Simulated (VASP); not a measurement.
# CoSi (P2_13) in VASP: notebook

CoSi is run at these levels: LDA; tasks: single point.

All numbers are computed with VASP 6.6.1; they aren't measurements. Logs are shortened: lines on timing, memory, paths and dates and some standing lists are left out, and cuts for length are marked.

### Step 1. The cell of the first run

Symmetry: P2_13, No. 198, cubic system. Conventional cell: a = 4.351 Å, b = 4.351 Å, c = 4.351 Å, α = 90.00°, β = 90.00°, γ = 90.00°. Within 3.0 Å of Co (site symmetry 3) lie 7 Si at 2.28 to 2.38 Å and 6 Co at 2.68 Å. Within 3.0 Å of Si (site symmetry 3) lie 7 Co at 2.28 to 2.38 Å and 6 Si at 2.69 Å.

### Step 2. Single point, LDA

The input, INCAR:

```
SYSTEM = CoSi
PREC = Accurate ; ENCUT = 600
EDIFF = 1E-6 ; ISMEAR = 0
SIGMA = 0.1 ; LREAL = .False.
LASPH = .True. ; NELM = 120
ALGO = Normal ; ISIF = 2
LWAVE = .False. ; LCHARG = .True.
LELF = .True. ; LVHAR = .True.
NBANDS = 36 ; GGA_COMPAT = .False.
```

The input, KPOINTS:

```
regular mesh
0
Gamma
  8 8 8
  0 0 0
```

The input, POSCAR:

```
CoSi
1.0
    4.3505924368      0.0000000000      0.0000000000
    0.0000000000      4.3505924368      0.0000000000
    0.0000000000      0.0000000000      4.3505924368
Co Si
4 4
Direct
    0.8543527315      0.6456472685      0.3543527315
    0.6456472685      0.3543527315      0.8543527315
    0.3543527315      0.8543527315      0.6456472685
    0.1456472685      0.1456472685      0.1456472685
    0.1569027797      0.3430972203      0.6569027797
    0.3430972203      0.6569027797      0.1569027797
    0.6569027797      0.1569027797      0.3430972203
    0.8430972203      0.8430972203      0.8430972203
```

Potentials or basis: VASP PAW LDA potentials, release 64 (Co, Si).

Launch:

```bash
$ cat potpaw_LDA.64/Co/POTCAR potpaw_LDA.64/Si/POTCAR > POTCAR
$ mpirun -np 1 vasp_std > vasp.out
```

OUTCAR:

```text
SYSTEM = CoSi
   PREC = Accurate
   ENCUT = 600
   EDIFF = 1E-6
   ISMEAR = 0
   LREAL = .False.
   LASPH = .True.
   NELM = 120
   ISIF = 2

 ion  position               nearest neighbor table
   1  0.854  0.646  0.354-   5 2.28   6 2.29   7 2.29   8 2.29   8 2.38   6 2.38   7 2.38   2 2.68
                             2 2.68   3 2.68   4 2.68   3 2.68   4 2.68
   2  0.646  0.354  0.854-   6 2.28   5 2.29   7 2.29   8 2.29   5 2.38   7 2.38   8 2.38   1 2.68
                             1 2.68   3 2.68   3 2.68   4 2.68   4 2.68
   3  0.354  0.854  0.646-   7 2.28   6 2.29   5 2.29   8 2.29   6 2.38   8 2.38   5 2.38   1 2.68
                             4 2.68   2 2.68   2 2.68   1 2.68   4 2.68
   4  0.146  0.146  0.146-   8 2.28   6 2.29   7 2.29   5 2.29   7 2.38   5 2.38   6 2.38   2 2.68
                             3 2.68   1 2.68   3 2.68   1 2.68   2 2.68
   5  0.157  0.343  0.657-   1 2.28   2 2.29   3 2.29   4 2.29   4 2.38   2 2.38   3 2.38   8 2.69
                             6 2.69   6 2.69   8 2.69   7 2.69   7 2.69
   6  0.343  0.657  0.157-   2 2.28   1 2.29   3 2.29   4 2.29   1 2.38   3 2.38   4 2.38   8 2.69
                             5 2.69   5 2.69   7 2.69   7 2.69   8 2.69
   7  0.657  0.157  0.343-   3 2.28   2 2.29   1 2.29   4 2.29   2 2.38   4 2.38   1 2.38   8 2.69
                             8 2.69   5 2.69   6 2.69   6 2.69   5 2.69
   8  0.843  0.843  0.843-   4 2.28   2 2.29   3 2.29   1 2.29   3 2.38   1 2.38   2 2.38   5 2.69
                             6 2.69   7 2.69   7 2.69   5 2.69   6 2.69

  LATTYP: Found a simple cubic cell.
 ALAT       =     4.3505924368

  Lattice vectors:

 A1 = (   4.3505924368,   0.0000000000,   0.0000000000)
 A2 = (   0.0000000000,   4.3505924368,   0.0000000000)
 A3 = (   0.0000000000,   0.0000000000,   4.3505924368)

Analysis of symmetry for initial positions (statically):
=====================================================================
 Subroutine PRICEL returns:
 Original cell was already a primitive cell.

 Routine SETGRP: Setting up the symmetry group for a
 simple cubic supercell.

 Subroutine GETGRP returns: Found 12 space group operations
 (whereof  3 operations were pure point group operations)
 out of a pool of 48 trial point group operations.

The static configuration has the point symmetry C_3 .
 The point group associated with its full space group is T   .

Analysis of symmetry for dynamics (positions and initial velocities):
=====================================================================
 Subroutine PRICEL returns:
 Original cell was already a primitive cell.

 Routine SETGRP: Setting up the symmetry group for a
 simple cubic supercell.

 Subroutine GETGRP returns: Found 12 space group operations
 (whereof  3 operations were pure point group operations)
 out of a pool of 48 trial point group operations.

The dynamic configuration has the point symmetry C_3 .
 The point group associated with its full space group is T   .

 Subroutine INISYM returns: Found 12 space group operations
 (whereof  3 operations are pure point group operations),
 and found     1 'primitive' translations

----------------------------------------------------------------------------------------

                                     Primitive cell

  volume of cell :      82.3465

  direct lattice vectors                    reciprocal lattice vectors
     4.350592437  0.000000000  0.000000000     0.229853753  0.000000000  0.000000000
     0.000000000  4.350592437  0.000000000     0.000000000  0.229853753  0.000000000
     0.000000000  0.000000000  4.350592437     0.000000000  0.000000000  0.229853753

  length of vectors
     4.350592437  4.350592437  4.350592437     0.229853753  0.229853753  0.229853753

  position of ions in fractional coordinates (direct lattice)
     0.854352732  0.645647268  0.354352732
     0.645647268  0.354352732  0.854352732
     0.354352732  0.854352732  0.645647268
     0.145647268  0.145647268  0.145647268
     0.156902780  0.343097220  0.656902780
     0.343097220  0.656902780  0.156902780
     0.656902780  0.156902780  0.343097220
     0.843097220  0.843097220  0.843097220

  ion indices of the primitive-cell ions
   primitive index   ion index
                 1           1
                 2           2
                 3           3
                 4           4
                 5           5
                 6           6
                 7           7
                 8           8

----------------------------------------------------------------------------------------

 KPOINTS: regular mesh

Automatic generation of k-mesh.
 Grid dimensions read from file:
 generate k-points for:    8    8    8

 Generating k-lattice:

  Cartesian coordinates                     Fractional coordinates (reciprocal lattice)
     0.028731719  0.000000000  0.000000000     0.125000000  0.000000000  0.000000000
     0.000000000  0.028731719  0.000000000     0.000000000  0.125000000  0.000000000
     0.000000000  0.000000000  0.028731719     0.000000000  0.000000000  0.125000000

  Length of vectors
     0.028731719  0.028731719  0.028731719

  Shift w.r.t. Gamma in fractional coordinates (k-lattice)
     0.000000000  0.000000000  0.000000000

 Subroutine IBZKPT returns following result:
 ===========================================

 Found     45 irreducible k-points:

 Following reciprocal coordinates:
            Coordinates               Weight
  0.000000  0.000000  0.000000      1.000000
  0.125000  0.000000  0.000000      6.000000
  0.250000  0.000000  0.000000      6.000000
  0.375000  0.000000  0.000000      6.000000
  0.500000  0.000000  0.000000      3.000000
  0.125000  0.125000  0.000000     12.000000
[... 16 lines left out ...]
  0.250000  0.125000  0.125000     24.000000
  0.375000  0.125000  0.125000     24.000000
 [... further k-points ...]
   k-points           NKPTS =     45   k-points in BZ     NKDIM =     45   number of bands    NBANDS=     36
   number of dos      NEDOS =    301   number of ions     NIONS =      8
   total plane-waves  NPLWV =  46656
   dimension x,y,z NGX =    36 NGY =   36 NGZ =   36
   dimension x,y,z NGXF=    72 NGYF=   72 NGZF=   72
   ions per type =               4   4
   NGX,Y,Z   is equivalent  to a cutoff of  13.76, 13.76, 13.76 a.u.
   NGXF,Y,Z  is equivalent  to a cutoff of  27.51, 27.51, 27.51 a.u.
 SYSTEM =  CoSi
   PREC   = accura    normal or accurate (medium, high low for compatibility)
   ISTART =      0    job   : 0-new  1-cont  2-samecut
   ICHARG =      2    charge: 1-file 2-atom 10-const
   ISPIN  =      1    spin polarized calculation?
   LNONCOLLINEAR =      F non collinear calculations
   LSORBIT =      F    spin-orbit coupling
   LASPH  =      T    aspherical Exc in radial PAW
   ENCUT  =  600.0 eV  44.10 Ry    6.64 a.u.   8.69  8.69  8.69*2*pi/ulx,y,z
   NELM   =    120;   NELMIN=  2; NELMDL= -5     # of ELM steps
   EDIFF  = 0.1E-05   stopping-criterion for ELM
   LREAL  =      F    real-space projection
   EDIFFG = 0.1E-04   stopping-criterion for IOM
   NSW    =      0    number of steps for IOM
   IBRION =     -1    ionic relax: 0-MD 1-quasi-New 2-CG
   NFREE  =      0    steps in history (QN), initial steepest desc. (CG)
   ISIF   =      2    stress and relaxation
   ISYM   =      2    0-nonsym 1-usesym 2-fastsym
   POTIM  = 0.5000    time-step for ionic-motion
   TEBEG  =    0.0;   TEEND  =   0.0 temperature during run
   PSTRESS=    0.0 pullay stress
   NELECT =      52.0000    total number of electrons
   NUPDOWN=      -1.0000    fix difference up-down
   EMIN   =  10.00;   EMAX   =-10.00  energy-range for DOS
   EFERMI =   0.00;   METHOD = LEGACY
   ISMEAR =     0;   SIGMA  =   0.10  broadening in eV -4-tet -1-fermi 0-gaus
   EFERMI_NEDOS =   21; number of points for ismear=-14 and -15
   IALGO  =     38    algorithm
   IMIX   =      4    mixing-type and parameters
     AMIX     =   0.40;   BMIX     =  1.00
     AMIX_MAG =   1.60;   BMIX_MAG =  1.00
  volume/ion in A,a.u.               =      10.29        69.46
  Fermi-wavevector in a.u.,A,eV,Ry     =   1.404519  2.654156 26.839845  1.972673
  Thomas-Fermi vector in A             =   2.527072
   LORBIT       =      0    0 simple, 1 ext, 2 COOP (PROOUT), +10 PAW based schemes
   GGA     = CA    functional components
   LHFCALC =     F    Hartree Fock is set to
   AEXX    =    0.0000 exact exchange contribution
   IVDW    =     0    specifies the selected vdW correction
   LEPSILON=     F    determine dielectric tensor
   LRPA    =     F    only Hartree local field effects (RPA)
 non-spin polarized calculation
 Gauss-broadening in eV      SIGMA  =   0.10
  energy-cutoff  :      600.00
  volume of cell :       82.35
 maximum number of plane-waves:      2800
   NGX = 17   NGY = 17   NGZ = 17

 number of electron      51.9999975 magnetization

 Free energy of the ion-electron system (eV)
  ---------------------------------------------------
  ext. energy  EPLUGINS =         0.00000000
  ---------------------------------------------------
  free energy    TOTEN  =       -62.64523058 eV

  energy without entropy =      -62.63910128  energy(sigma->0) =      -62.64216593

 E-fermi :  12.8455     XC(G=0): -13.3335

 val. band max:       12.8303970624   @ k =   0.0000   0.0000   0.0000
 cond. band min:      12.9769132117   @ k =   0.3750   0.3750   0.3750
 fundamental gap:      0.1465161493
 Fermi energy:        12.8454807490

 k-point     1 :       0.0000    0.0000    0.0000
  band No.  band energies     occupation
      1      -1.2222      2.00000
      2       4.4422      2.00000
      3       4.4422      2.00000
      4       4.4422      2.00000
      5       7.1336      2.00000
      6       7.1336      2.00000
[... 28 lines left out ...]
     35      16.6467      0.00000
     36      17.8828      0.00000

 k-point     2 :       0.1250    0.0000    0.0000
  band No.  band energies     occupation
      1      -1.1009      2.00000
      2       3.6382      2.00000
      3       4.5160      2.00000
      4       5.0193      2.00000
      5       6.6871      2.00000
      6       7.2053      2.00000
[... 28 lines left out ...]
     35      17.1039      0.00000
     36      18.3791      0.00000

 k-point     3 :       0.2500    0.0000    0.0000
  band No.  band energies     occupation
      1      -0.7409      2.00000
      2       2.6334      2.00000
      3       4.7315      2.00000
      4       5.4860      2.00000
      5       6.4608      2.00000
      6       7.3573      2.00000
[... 28 lines left out ...]
     35      17.7738      0.00000
     36      18.4994      0.00000

 k-point     4 :       0.3750    0.0000    0.0000
  band No.  band energies     occupation
      1      -0.1542      2.00000
      2       1.5897      2.00000
      3       5.0680      2.00000
      4       5.7420      2.00000
      5       6.4334      2.00000
      6       7.2817      2.00000
[... 28 lines left out ...]
     35      17.8587      0.00000
     36      18.7232      0.00000

 k-point     5 :       0.5000    0.0000    0.0000
  band No.  band energies     occupation
      1       0.6362      2.00000
      2       0.6362      2.00000
      3       5.4709      2.00000
      4       5.4709      2.00000
      5       6.8359      2.00000
      6       6.8359      2.00000
[... 655 lines left out ...]
 k-point    22 :       0.1250    0.1250    0.1250
  band No.  band energies     occupation
      1      -0.8601      2.00000
      2       3.3940      2.00000
      3       4.0512      2.00000
      4       5.2511      2.00000
      5       6.6742      2.00000
      6       7.3721      2.00000
[... 28 lines left out ...]
     35      17.8304      0.00000
     36      17.9087      0.00000

 k-point    23 :       0.2500    0.1250    0.1250
  band No.  band energies     occupation
      1      -0.5038      2.00000
      2       2.7450      2.00000
      3       4.0974      2.00000
      4       5.3751      2.00000
      5       6.5134      2.00000
      6       7.2125      2.00000
[... 28 lines left out ...]
     35      17.6091      0.00000
     36      18.1923      0.00000

 k-point    24 :       0.3750    0.1250    0.1250
  band No.  band energies     occupation
      1       0.0758      2.00000
      2       1.7806      2.00000
      3       4.4658      2.00000
      4       5.4386      2.00000
      5       6.2140      2.00000
      6       6.9771      2.00000
[... 28 lines left out ...]
     35      17.8981      0.00000
     36      18.7972      0.00000

 [... further k-points ...]

------------------------ aborting loop because EDIFF is reached ----------------------------------------

  FORCE on cell =-STRESS in cart. coord.  units (eV):
  Direction    XX          YY          ZZ          XY          YZ          ZX
  --------------------------------------------------------------------------------------
  -------------------------------------------------------------------------------------
  Total        0.1718861      0.1718861      0.1718861      0.0000000      0.0000000      0.0000000
  in kB        3.3443061      3.3443061      3.3443061      0.0000000      0.0000000      0.0000000
  external PRESSURE =       3.3443061 kB  Pullay stress =       0.0000000 kB

 VOLUME and BASIS-vectors are now :
 -----------------------------------------------------------------------------
  energy-cutoff  :      600.00
  volume of cell :       82.35
      direct lattice vectors                 reciprocal lattice vectors
     4.350592437  0.000000000  0.000000000     0.229853753  0.000000000  0.000000000
     0.000000000  4.350592437  0.000000000     0.000000000  0.229853753  0.000000000
     0.000000000  0.000000000  4.350592437     0.000000000  0.000000000  0.229853753

 POSITION                                       TOTAL-FORCE (eV/Angst)
 -----------------------------------------------------------------------------------
      3.71694      2.80895      1.54164        -0.006843      0.006843     -0.006843
      2.80895      1.54164      3.71694         0.006843     -0.006843     -0.006843
      1.54164      3.71694      2.80895        -0.006843     -0.006843      0.006843
      0.63365      0.63365      0.63365         0.006843      0.006843      0.006843
      0.68262      1.49268      2.85792        -0.001343      0.001343     -0.001343
      1.49268      2.85792      0.68262         0.001343     -0.001343     -0.001343
      2.85792      0.68262      1.49268        -0.001343     -0.001343      0.001343
      3.66797      3.66797      3.66797         0.001343      0.001343      0.001343
 -----------------------------------------------------------------------------------
    total drift:                                0.000000     -0.000000      0.000000

  FREE ENERGIE OF THE ION-ELECTRON SYSTEM (eV)
  ---------------------------------------------------
  free  energy   TOTEN  =       -62.6452305757 eV

  energy  without entropy=      -62.6391012781  energy(sigma->0) =      -62.64216593
```

It took 4.1 min on 1 thread of Intel Xeon 8259CL, shared host; peak memory 0.25 GiB.

What came out:

- Free energy: -62.6452 eV
- Pressure: 0.3 GPa
- Largest force: 0.012 eV/Å
- Band gap on the k mesh: zero (bands 26 and 27 overlap by 0.24 eV)

Forces on the atoms (eV/Å):
```
Co  -0.007  0.007 -0.007
Co   0.007 -0.007 -0.007
Co  -0.007 -0.007  0.007
Co   0.007  0.007  0.007
Si  -0.001  0.001 -0.001
Si   0.001 -0.001 -0.001
Si  -0.001 -0.001  0.001
Si   0.001  0.001  0.001
```

Levels at points of the mesh, in eV from the Fermi level:
```csv
k point,band 24,band 25,band 26,band 27,band 28,band 29
"(0.00, 0.00, 0.00)",-0.86,-0.02,-0.02,-0.02,2.74,2.74
"(0.50, 0.00, 0.00)",-0.71,-0.54,-0.54,1.07,1.07,1.66
"(0.50, 0.50, 0.00)",-1.09,-0.05,-0.05,0.64,0.64,2.21
"(0.50, 0.50, 0.50)",-1.34,-0.26,-0.26,-0.26,-0.26,5.74
```

Spin polarisation is off, so any magnetic state and its effect on volume and gap are missing.

[end of part 1 of 2]

The gap in the log of VASP goes by the Fermi energy; the results here count the filled bands.